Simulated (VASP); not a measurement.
# FeO (P1) in VASP: notebook

FeO is run at these levels: PBE+D3(BJ)+U; tasks: single point.

Program: VASP 6.6.1. These are calculated values, not measurements. Logs are shortened: lines on timing, memory, paths and dates and some standing lists are left out, and cuts for length are marked.

### Step 1. The cell of the first run

The typed cell holds 2 atoms: a = 2.984 Å, b = 3.058 Å, c = 3.129 Å, α = 60.64°, β = 60.24°, γ = 62.29°.

### Step 2. Single point, PBE+D3(BJ)+U, collinear spin, ferromagnetic start

INCAR reads:

```
SYSTEM = FeO
  ALGO = Normal
  EDIFF = 1E-6
  ENCUT = 700
  GGA = PE
  GGA_COMPAT = .False.
  ISIF = 2
  ISMEAR = -1
  ISPIN = 2
  IVDW = 12
  LASPH = .True.
  LCHARG = .False.
  LDAU = .True.
  LDAUJ = 0.9 0
  LDAUL = 2 -1
  LDAUPRINT = 1
  LDAUTYPE = 1
  LDAUU = 6.9 0
  LMAXMIX = 4
  LORBIT = 11
  LREAL = .False.
  LWAVE = .False.
  MAGMOM = 3.5 0
  NBANDS = 22
  NELM = 200
  PREC = Accurate
  SIGMA = 0.05
```

KPOINTS reads:

```
k-points
0
Gamma
  6 6 6
  0 0 0
```

POSCAR reads:

```
FeO
1.0
   -0.0031100000      2.1552300000      2.0644500000
    2.2134800000     -0.0482100000      2.1095500000
    2.2189800000      2.2058300000     -0.0537100000
Fe O
1 1
Direct
    0.0023800000      0.9908100000      0.0022500000
    0.5041340995      0.4899690060      0.5029656029
```

Potentials or basis: VASP PAW PBE potentials, release 64 (Fe_sv, O).

Command:

```
$ cat potpaw_PBE.64/Fe_sv/POTCAR potpaw_PBE.64/O/POTCAR > POTCAR
$ mpirun -np 1 vasp_std > vasp.out
```

OUTCAR:

```text
SYSTEM = FeO
   EDIFF = 1E-6
   ENCUT = 700
   GGA = PE
   ISIF = 2
   ISMEAR = -1
   ISPIN = 2
   IVDW = 12
   LASPH = .True.
   LORBIT = 11
   LREAL = .False.
   NELM = 200
   PREC = Accurate
 IVDW          = 12

 ion  position               nearest neighbor table
   1  0.002  0.991  0.002-   2 2.11   2 2.12   2 2.20   2 2.21   2 2.22   2 2.22
   2  0.504  0.490  0.503-   1 2.11   1 2.12   1 2.20   1 2.21   1 2.22   1 2.22

  LATTYP: Found a triclinic cell.
 ALAT       =     5.1841304853
 B/A-ratio  =     0.5756908278
 C/A-ratio  =     0.8556071289
 COS(alpha) =     0.0019956906
 COS(beta)  =     0.4305795197
 COS(gamma) =     0.8517213070

  Lattice vectors:

 A1 = (  -2.2252000000,   2.1046300000,   4.1826100000)
 A2 = (  -0.0031100000,   2.1552300000,   2.0644500000)
 A3 = (  -4.4355700000,  -0.0023900000,   0.0086100000)

Analysis of symmetry for initial positions (statically):
=====================================================================
 Subroutine PRICEL returns:
 Original cell was already a primitive cell.

 Routine SETGRP: Setting up the symmetry group for a
 triclinic supercell.

 Subroutine GETGRP returns: Found  1 space group operations
 (whereof  1 operations were pure point group operations)
 out of a pool of  2 trial point group operations.

The static configuration has the point symmetry C_1 .

Analysis of symmetry for dynamics (positions and initial velocities):
=====================================================================
 Subroutine PRICEL returns:
 Original cell was already a primitive cell.

 Routine SETGRP: Setting up the symmetry group for a
 triclinic supercell.

 Subroutine GETGRP returns: Found  1 space group operations
 (whereof  1 operations were pure point group operations)
 out of a pool of  2 trial point group operations.

The dynamic configuration has the point symmetry C_1 .

Analysis of structural, dynamic, and magnetic symmetry:
[... 176 lines left out ...]
  o =  0.0495  v =  0.0000  0.0000  0.0000  0.0000  0.0000 -0.0052 -0.2028  0.1717  0.0010  0.9640      0.0000  0.0000  0.0000  0.0000  0.0000  0.0000  0.0000  0.0000  0.0000  0.0000
  o =  0.0580  v =  0.0000  0.0000  0.0000  0.0000  0.0000 -0.0026 -0.1672 -0.9761  0.0005  0.1386      0.0000  0.0000  0.0000  0.0000  0.0000  0.0000  0.0000  0.0000  0.0000  0.0000
  o =  0.3569  v =  0.0000  0.0000  0.0000  0.0000  0.0000 -0.7237 -0.0039  0.0016 -0.6901 -0.0042      0.0000  0.0000  0.0000  0.0000  0.0000  0.0000  0.0000  0.0000  0.0000  0.0000
  o =  0.4381  v =  0.0000  0.0000  0.0000  0.0000  0.0000  0.0001  0.9648 -0.1331 -0.0072  0.2267      0.0000  0.0000  0.0000  0.0000  0.0000  0.0000  0.0000  0.0000  0.0000  0.0000
  o =  0.9074  v = -0.0034 -0.9999  0.0000  0.0101  0.0105  0.0000  0.0000  0.0000  0.0000  0.0000      0.0000  0.0000  0.0000  0.0000  0.0000  0.0000  0.0000  0.0000  0.0000  0.0000
  o =  0.9084  v =  0.7885  0.0036  0.0020  0.6150  0.0026  0.0000  0.0000  0.0000  0.0000  0.0000      0.0000  0.0000  0.0000  0.0000  0.0000  0.0000  0.0000  0.0000  0.0000  0.0000
  o =  0.9147  v =  0.6150 -0.0101 -0.0001 -0.7884 -0.0033  0.0000  0.0000  0.0000  0.0000  0.0000      0.0000  0.0000  0.0000  0.0000  0.0000  0.0000  0.0000  0.0000  0.0000  0.0000
  o =  0.9380  v =  0.0001 -0.0104 -0.0979  0.0044 -0.9951  0.0000  0.0000  0.0000  0.0000  0.0000      0.0000  0.0000  0.0000  0.0000  0.0000  0.0000  0.0000  0.0000  0.0000  0.0000
  o =  0.9409  v = -0.0015 -0.0010  0.9952 -0.0009 -0.0979  0.0000  0.0000  0.0000  0.0000  0.0000      0.0000  0.0000  0.0000  0.0000  0.0000  0.0000  0.0000  0.0000  0.0000  0.0000

 number of electron      21.9999999 magnetization       4.0092560

 Free energy of the ion-electron system (eV)
  ---------------------------------------------------
  ext. energy  EPLUGINS =         0.00000000
  ---------------------------------------------------
  free energy    TOTEN  =       -11.76531977 eV

  energy without entropy =      -11.75268888  energy(sigma->0) =      -11.75900433

 E-fermi :   9.8788     XC(G=0): -12.3043

 val. band max:        9.8755592871   @ k =   0.3333  -0.3333   0.3333
 cond. band min:       9.9092483049   @ k =   0.1667  -0.3333   0.1667
 fundamental gap:      0.0336890178
 Fermi energy:         9.8788164422

 spin component 1

 k-point     1 :       0.0000    0.0000    0.0000
  band No.  band energies     occupation
      1     -80.6533      1.00000
      2     -46.9530      1.00000
      3     -46.6345      1.00000
      4     -46.4592      1.00000
      5     -10.8714      1.00000
      6       2.7230      1.00000
[... 1193 lines left out ...]
     21      34.5631      0.00000
     22      37.3258      0.00000

 [... further k-points ...]

------------------------ aborting loop because EDIFF is reached ----------------------------------------

 Edisp (eV)   -0.38559

 E8    (eV) :    -0.1480

  FORCE on cell =-STRESS in cart. coord.  units (eV):
  Direction    XX          YY          ZZ          XY          YZ          ZX
  --------------------------------------------------------------------------------------
  -------------------------------------------------------------------------------------
  Total      -0.91015    -0.79009     0.21250    -0.00936     0.14629     0.03828
  in kB     -70.58186   -61.27137    16.47904    -0.72607    11.34506     2.96894
  external pressure =      -38.46 kB  Pullay stress =        0.00 kB

 VOLUME and BASIS-vectors are now :
 -----------------------------------------------------------------------------
  energy-cutoff  :      700.00
  volume of cell :       20.66
      direct lattice vectors                 reciprocal lattice vectors
    -0.003110000  2.155230000  2.064450000    -0.225106559  0.232328987  0.241506220
     2.213480000 -0.048210000  2.109550000     0.226019615 -0.221722588  0.231812877
     2.218980000  2.205830000 -0.053710000     0.224882613  0.221498642 -0.230899820

 POSITION                                       TOTAL-FORCE (eV/Angst)
 -----------------------------------------------------------------------------------
      2.19812     -0.03767      2.09496        -0.000799      0.021950      0.011896
      2.19904      2.17236      2.04736         0.000799     -0.021950     -0.011896
 -----------------------------------------------------------------------------------
    total drift:                                0.000188     -0.000272      0.000406

  FREE ENERGIE OF THE ION-ELECTRON SYSTEM (eV)
  ---------------------------------------------------
  free  energy   TOTEN  =       -12.1509072048 eV

  energy  without entropy=      -12.1382763165  energy(sigma->0) =      -12.14459176

 total charge

# of ion       s       p       d       tot
------------------------------------------
    1        2.105   5.998   5.523  13.626
    2        1.549   3.462   0.000   5.011
--------------------------------------------------
tot          3.654   9.460   5.523  18.637

 magnetization (x)

# of ion       s       p       d       tot
------------------------------------------
    1        0.016   0.011   3.660   3.686
    2        0.023   0.161   0.000   0.183
--------------------------------------------------
tot          0.038   0.171   3.660   3.870
```

stdout:

```text
POSCAR found type information on POSCAR FeO
 POSCAR found :  2 types and       2 ions
 scaLAPACK will be used
 LDA part: xc-table for (Slater+PW92), standard interpolation
 POSCAR, INCAR and KPOINTS ok, starting setup
 FFT: planning ... GRIDC
 FFT: planning ... GRID_SOFT
 FFT: planning ... GRID
 WAVECAR not read
 entering main loop
```

It took 6.7 min on 1 thread of Intel Xeon Platinum 8488C (Sapphire Rapids), shared host; peak memory 0.27 GiB.

What came out:

```yaml
Free_energy: -12.1509 eV
Pressure: -3.8 GPa
Largest_force: 0.025 eV/Å
Band_gap_on_the_k_mesh: zero (filled and empty bands overlap)
Net_moment: 4.01 μB per cell
Site_moments: Fe +3.69; O +0.18 μB
Valence_electrons_inside_the_program's_atomic_spheres: Fe 13.63; O 5.01
Dispersion_energy_per_atom: -0.193 eV
```

Forces on the atoms (eV/Å):
```
Fe  -0.001  0.022  0.012
O    0.001 -0.022 -0.012
```

Stress tensor (GPa, compression positive):
```
-7.06 -0.07  0.30
-0.07 -6.13  1.13
 0.30  1.13  1.65
```

Eigenvalues of the final occupation matrices:
| site | spin | trace | eigenvalues |
| --- | --- | --- | --- |
| site 1 d | 1 | 4.61 | 0.91 0.91 0.91 0.94 0.94 |
| site 1 d | 2 | 0.94 | 0.04 0.05 0.06 0.36 0.44 |

Caveat: the k points lie up to 0.42 Å⁻¹ apart, too coarse for converged energies and pressures of a metal; three body term missing; a cell with one magnetic atom can't hold antiferromagnetic order, which such compounds often take. The state reached can hang on the start; a lower one may exist.

### Step 3. Single point, PBE+D3(BJ)+U, collinear spin, ferromagnetic start

INCAR is that of step 2.

KPOINTS is that of step 2.

Changes to POSCAR since step 2:

```diff
@@ -9,2 +9,2 @@
     0.0023800000      0.9908100000      0.0022500000
-    0.5041340995      0.4899690060      0.5029656029
+    0.5002700000      0.4862600000      0.5066600000
```

Potentials or basis: VASP PAW PBE potentials, release 64 (Fe_sv, O).

Command:

```
$ cat potpaw_PBE.64/Fe_sv/POTCAR potpaw_PBE.64/O/POTCAR > POTCAR
$ mpirun -np 1 vasp_std > vasp.out
```

OUTCAR:

```text
SYSTEM = FeO
   EDIFF = 1E-6
   ENCUT = 700
   GGA = PE
   ISIF = 2
   ISMEAR = -1
   ISPIN = 2
   IVDW = 12
   LASPH = .True.
   LORBIT = 11
   LREAL = .False.
   NELM = 200
   PREC = Accurate
 IVDW          = 12

 ion  position               nearest neighbor table
   1  0.002  0.991  0.002-   2 2.10   2 2.13   2 2.20   2 2.21   2 2.22   2 2.22
   2  0.500  0.486  0.507-   1 2.10   1 2.13   1 2.20   1 2.21   1 2.22   1 2.22

  LATTYP: Found a triclinic cell.
 ALAT       =     5.1841304853
 B/A-ratio  =     0.5756908278
 C/A-ratio  =     0.8556071289
 COS(alpha) =     0.0019956906
 COS(beta)  =     0.4305795197
 COS(gamma) =     0.8517213070

  Lattice vectors:

 A1 = (  -2.2252000000,   2.1046300000,   4.1826100000)
 A2 = (  -0.0031100000,   2.1552300000,   2.0644500000)
 A3 = (  -4.4355700000,  -0.0023900000,   0.0086100000)

Analysis of symmetry for initial positions (statically):
=====================================================================
 Subroutine PRICEL returns:
 Original cell was already a primitive cell.

 Routine SETGRP: Setting up the symmetry group for a
 triclinic supercell.
[... 1429 lines left out ...]
     22      37.3256      0.00000

 [... further k-points ...]

------------------------ aborting loop because EDIFF is reached ----------------------------------------

 Edisp (eV)   -0.38559

 E8    (eV) :    -0.1480

  FORCE on cell =-STRESS in cart. coord.  units (eV):
  Direction    XX          YY          ZZ          XY          YZ          ZX
  --------------------------------------------------------------------------------------
  -------------------------------------------------------------------------------------
  Total      -0.90928    -0.78893     0.22200    -0.00934     0.14787     0.03801
  in kB     -70.51447   -61.18129    17.21561    -0.72430    11.46710     2.94744
  external pressure =      -38.16 kB  Pullay stress =        0.00 kB

 VOLUME and BASIS-vectors are now :
 -----------------------------------------------------------------------------
  energy-cutoff  :      700.00
  volume of cell :       20.66
      direct lattice vectors                 reciprocal lattice vectors
    -0.003110000  2.155230000  2.064450000    -0.225106559  0.232328987  0.241506220
     2.213480000 -0.048210000  2.109550000     0.226019615 -0.221722588  0.231812877
     2.218980000  2.205830000 -0.053710000     0.224882613  0.221498642 -0.230899820

 POSITION                                       TOTAL-FORCE (eV/Angst)
 -----------------------------------------------------------------------------------
      2.19812     -0.03767      2.09496        -0.000566      0.030310     -0.116526
      2.19904      2.17236      2.03136         0.000566     -0.030310      0.116526
 -----------------------------------------------------------------------------------
    total drift:                                0.000166     -0.000278      0.000440

  FREE ENERGIE OF THE ION-ELECTRON SYSTEM (eV)
  ---------------------------------------------------
  free  energy   TOTEN  =       -12.1500672724 eV

  energy  without entropy=      -12.1374415387  energy(sigma->0) =      -12.14375441

 total charge

# of ion       s       p       d       tot
------------------------------------------
    1        2.105   5.998   5.523  13.626
    2        1.549   3.462   0.000   5.011
--------------------------------------------------
tot          3.654   9.461   5.523  18.637

 magnetization (x)

# of ion       s       p       d       tot
------------------------------------------
    1        0.016   0.011   3.660   3.686
    2        0.023   0.161   0.000   0.183
--------------------------------------------------
tot          0.038   0.171   3.660   3.870
```

OSZICAR:

```text
N       E                     dE             d eps       ncg     rms          rms(c)
DAV:   1     0.333088769112E+03    0.33309E+03   -0.14177E+04 10168   0.158E+03
DAV:   2     0.709181137957E+01   -0.32600E+03   -0.30567E+03 10150   0.501E+02
DAV:   3    -0.121251845804E+02   -0.19217E+02   -0.19053E+02 11802   0.138E+02
[... 33 lines left out ...]
DAV:  37    -0.117644690732E+02   -0.25894E-04   -0.22524E-03 15574   0.206E-01    0.119E-02
DAV:  38    -0.117644789192E+02   -0.98460E-05   -0.15272E-04 12638   0.782E-02    0.640E-03
DAV:  39    -0.117644784540E+02    0.46521E-06   -0.92536E-05 12356   0.461E-02    0.418E-03
DAV:  40    -0.117644788530E+02   -0.39902E-06   -0.31090E-05 10736   0.270E-02    0.318E-03
DAV:  41    -0.117644790713E+02   -0.21826E-06   -0.13744E-06  6254   0.107E-02
   1 F= -.12150067E+02 E0= -.12143754E+02  d E =-.126257E-01  mag=     4.0093
```

stdout:

```text
POSCAR found type information on POSCAR FeO
 POSCAR found :  2 types and       2 ions
 scaLAPACK will be used
 LDA part: xc-table for (Slater+PW92), standard interpolation
 POSCAR, INCAR and KPOINTS ok, starting setup
 FFT: planning ... GRIDC
 FFT: planning ... GRID_SOFT
 FFT: planning ... GRID
 WAVECAR not read
 entering main loop
```

It took 5.1 min on 1 thread of Intel Xeon Platinum 8488C (Sapphire Rapids), shared host; peak memory 0.26 GiB.

What came out:

* Free energy: -12.1501 eV
* Pressure: -3.8 GPa
* Largest force: 0.120 eV/Å
* Band gap on the k mesh: zero (filled and empty bands overlap)
* Net moment: 4.01 μB per cell
* Site moments: Fe +3.69; O +0.18 μB
* Valence electrons inside the program's atomic spheres: Fe 13.63; O 5.01
* Dispersion energy per atom: -0.193 eV

Forces on the atoms (eV/Å):
```
Fe  -0.001  0.030 -0.117
O    0.001 -0.030  0.117
```

Stress tensor (GPa, compression positive):
```
-7.05 -0.07  0.29
-0.07 -6.12  1.15
 0.29  1.15  1.72
```

Eigenvalues of the final occupation matrices:
```
    site  spin  trace               eigenvalues
site 1 d     1   4.61  0.91 0.91 0.91 0.94 0.94
site 1 d     2   0.94  0.04 0.05 0.06 0.36 0.44
```

Caveat: the k points lie up to 0.42 Å⁻¹ apart, too coarse for converged energies and pressures of a metal; three body term missing; a cell with one magnetic atom can't hold antiferromagnetic order, which such compounds often take. The state reached can hang on the start; a lower one may exist.

### Step 4. Single point, PBE+D3(BJ)+U, collinear spin, ferromagnetic start

INCAR reads:

```
SYSTEM = FeO
  PREC = Accurate
  ENCUT = 700
  EDIFF = 1E-6
  ISMEAR = -1
  SIGMA = 0.05
  LREAL = .FALSE.
  LASPH = .TRUE.
  NELM = 200
  ALGO = Normal
  ISIF = 2
  LWAVE = .FALSE.
  LCHARG = .FALSE.
  ISPIN = 2
  MAGMOM = 3.5 0
  LORBIT = 11
  LMAXMIX = 4
  LDAU = .TRUE.
  LDAUTYPE = 1
  LDAUL = 2 -1
  LDAUU = 6.9 0
  LDAUJ = 0.9 0
  LDAUPRINT = 1
  GGA = PE
  IVDW = 12
  NBANDS = 22
  GGA_COMPAT = .FALSE.
```

KPOINTS reads:

```
regular mesh
0
G
  6 6 6
  0 0 0
```

Changes to POSCAR since step 3:

```diff
@@ -9,2 +9,2 @@
     0.0023800000      0.9908100000      0.0022500000
-    0.5002700000      0.4862600000      0.5066600000
+    0.5012360249      0.4871872515      0.5057364007
```

Command:

```
$ cat potpaw_PBE.64/Fe_sv/POTCAR potpaw_PBE.64/O/POTCAR > POTCAR
$ mpirun -np 1 vasp_std > vasp.out
```

Run time: 6.7 min. Hardware: 1 thread of Intel Xeon Platinum 8488C (Sapphire Rapids), shared host; peak memory 0.26 GiB.

Results (log left out):

```
Free energy                                           : -12.1505 eV
Pressure                                              : -3.8 GPa
Largest force                                         : 0.089 eV/Å
Band gap on the k mesh                                : zero (filled and empty bands overlap)
Net moment                                            : 4.01 μB per cell
Site moments                                          : Fe +3.69; O +0.18 μB
Valence electrons inside the program's atomic spheres : Fe 13.63; O 5.01
Dispersion energy per atom                            : -0.193 eV
```

Forces in eV/Å, atoms in the order of the input:
```
Fe  -0.001  0.028 -0.084
O    0.001 -0.028  0.084
```

Stress tensor (GPa, compression positive):
```
-7.06 -0.07  0.30
-0.07 -6.12  1.14
 0.30  1.14  1.69
```

Levels at points of the mesh, in eV from the Fermi level:
Spin up:
```csv
k point,band 11,band 12,band 13,band 14,band 15,band 16
"(0.00, 0.00, 0.00)",-4.10,-3.93,-3.77,-0.50,14.71,14.92
"(0.50, 0.00, 0.00)",-4.47,-2.11,-1.75,3.39,7.99,11.05
"(0.00, 0.50, 0.00)",-4.89,-2.17,-1.77,3.56,7.54,11.44
"(0.50, 0.50, 0.00)",-5.23,-5.20,-5.14,4.53,8.53,9.02
"(0.00, 0.00, 0.50)",-4.91,-2.17,-1.77,3.59,7.49,11.51
"(0.50, 0.00, 0.50)",-5.17,-5.12,-4.95,4.49,8.02,9.55
"(0.00, 0.50, 0.50)",-5.51,-5.29,-4.74,4.49,7.91,9.93
"(0.50, 0.50, 0.50)",-4.47,-2.11,-1.75,3.38,8.02,11.04
```
Spin down:
```tsv
k point	band 5	band 6	band 7	band 8	band 9	band 10	band 11	band 12	band 13	band 14
(0.00, 0.00, 0.00)	-20.41	-3.79	-3.57	-3.44	-1.17	-0.56	0.17	1.28	1.93	2.62
(0.50, 0.00, 0.00)	-19.23	-8.18	-5.17	-5.13	0.44	0.63	2.67	3.72	4.09	4.89
(0.00, 0.50, 0.00)	-19.32	-8.22	-5.01	-4.78	-0.06	0.46	2.70	3.94	4.11	4.77
(0.50, 0.50, 0.00)	-19.15	-7.09	-4.86	-4.84	-1.68	0.27	2.31	2.89	3.30	6.10
(0.00, 0.00, 0.50)	-19.33	-8.24	-4.98	-4.77	-0.06	0.44	2.68	3.97	4.11	4.77
(0.50, 0.00, 0.50)	-19.24	-7.20	-4.86	-4.57	-1.57	0.29	2.14	2.75	3.38	6.03
(0.00, 0.50, 0.50)	-19.27	-7.24	-4.95	-4.40	-2.31	0.74	2.64	3.16	3.20	5.96
(0.50, 0.50, 0.50)	-19.22	-8.17	-5.20	-5.13	0.44	0.62	2.69	3.71	4.09	4.89
```

Eigenvalues of the final occupation matrices:
```tsv
site	spin	trace	eigenvalues
site 1 d	1	4.61	0.91 0.91 0.91 0.94 0.94
site 1 d	2	0.94	0.04 0.05 0.06 0.36 0.44
```

Caveat: the k points lie up to 0.42 Å⁻¹ apart, too coarse for converged energies and pressures of a metal; three body term missing; a cell with one magnetic atom can't hold antiferromagnetic order, which such compounds often take. The state reached can hang on the start; a lower one may exist.

(Continued in part 2 of 2.)

The gap in the log of VASP goes by the Fermi energy; the results here count the filled bands.